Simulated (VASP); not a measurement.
Input of a VASP 6.6.1 run:

File INCAR:

```
SYSTEM = Mn
PREC = Accurate ; ENCUT = 520
EDIFF = 1E-6 ; ISMEAR = 0
SIGMA = 0.15 ; LREAL = .FALSE.
LASPH = .TRUE. ; NELM = 100
ALGO = Fast ; ISIF = 2
LWAVE = .FALSE. ; LCHARG = .FALSE.
GGA = PS ; NBANDS = 20
```

KPOINTS

```
regular mesh
0
G
  21 21 12
  0 0 0
```

Contents of POSCAR:

```
Mn
1.0
    2.4836457705      0.0000000000      0.0000000000
   -1.2418228852      2.1509003313      0.0000000000
    0.0000000000      0.0000000000      4.0261950000
Mn
2
Direct
    0.6666666667      0.3333333333      0.7500000000
    0.3333333333      0.6666666667      0.2500000000
```

Potentials or basis: VASP PAW PBE potentials, release 64 (Mn_pv).

Command:

```sh
$ cat potpaw_PBE.64/Mn_pv/POTCAR > POTCAR
$ mpirun -np 1 vasp_std > vasp.out
```

Question: What does it give for the band gap on the k mesh?

Answer: Zero (band 13 reaches 11.17 eV, above the bottom of band 14 at 9.17 eV).

Question: What does it give for the pressure?

Answer: -11.7 GPa.

Stress tensor (GPa, compression positive):
```
-11.30   0.00   0.00
  0.00 -11.30   0.00
  0.00   0.00 -12.36
```

Caveat: the PAW data sets were made with another functional, which shifts forces and pressure a little; the run has no spin polarisation. Spin polarisation is off, so any magnetic state and its effect on volume and gap are missing.

Cost: the PBEsol single point behind this (2 atoms in its input) took 49 s (wall time) on one MPI rank of Intel Xeon 6975P-C (Granite Rapids). The host was shared with other jobs.
